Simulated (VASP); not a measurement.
Input of a VASP 6.6.1 run:

The input INCAR:

```
ALGO = Normal
DIPOL = 0.5 0.5 0.343
EDIFF = 1E-6
ENCUT = 520
GGA = PE
GGA_COMPAT = F
IDIPOL = 3
ISIF = 2
ISMEAR = 1
IVDW = 12
LASPH = T
LCHARG = F
LDIPOL = T
LREAL = F
LWAVE = F
NBANDS = 38
NELM = 120
NELMDL = -8
PREC = Accurate
SIGMA = 0.1
```

KPOINTS

```
k-points
0
Gamma
  15 15 1
```

Contents of POSCAR:

```
W3C4
1.0
    1.4511908809      2.5135363372      0.0000000000
   -2.9023817618      0.0000000000      0.0000000000
    0.0000000000      0.0000000000     29.1800269792
C W
4 3
Direct
    0.6666666667      0.3333333333      0.2056200978
    0.6666666667      0.3333333333      0.2951988354
    0.6666666667      0.3333333333      0.3903330158
    0.6666666667      0.3333333333      0.4825605863
    0.0000000000      0.0000000000      0.2434597351
    0.0000000000      0.0000000000      0.3428163649
    0.0000000000      0.0000000000      0.4411832210
```

Potentials or basis: VASP PAW PBE potentials, release 64 (C, W_sv).

Command:

```console
$ cat potpaw_PBE.64/C/POTCAR potpaw_PBE.64/W_sv/POTCAR > POTCAR
$ mpirun -np 1 vasp_std > vasp.out
```

Q: What does it give for the largest force?

A: 2.364 eV/Å.

Q: Estimate the band gap on the k mesh.

A: Zero (bands 29 and 30 overlap by 0.84 eV).

Q: Estimate the dispersion energy per atom.

A: -0.335 eV.

Forces in eV/Å, atoms in the order of the input:
```
C    0.000  0.000 -0.066
C    0.000  0.000  0.011
C    0.000  0.000 -0.079
C    0.000  0.000 -1.990
W    0.000  0.000  0.011
W    0.000  0.000 -0.250
W    0.000  0.000  2.364
```

Caveat: spin-orbit coupling is left out, which moves the levels of the heavy elements.

The PBE+D3(BJ) single point behind this (7 atoms in its input) took 15 min of wall time on one MPI rank of Intel Xeon 8259CL. The host was shared, so the time is rough.
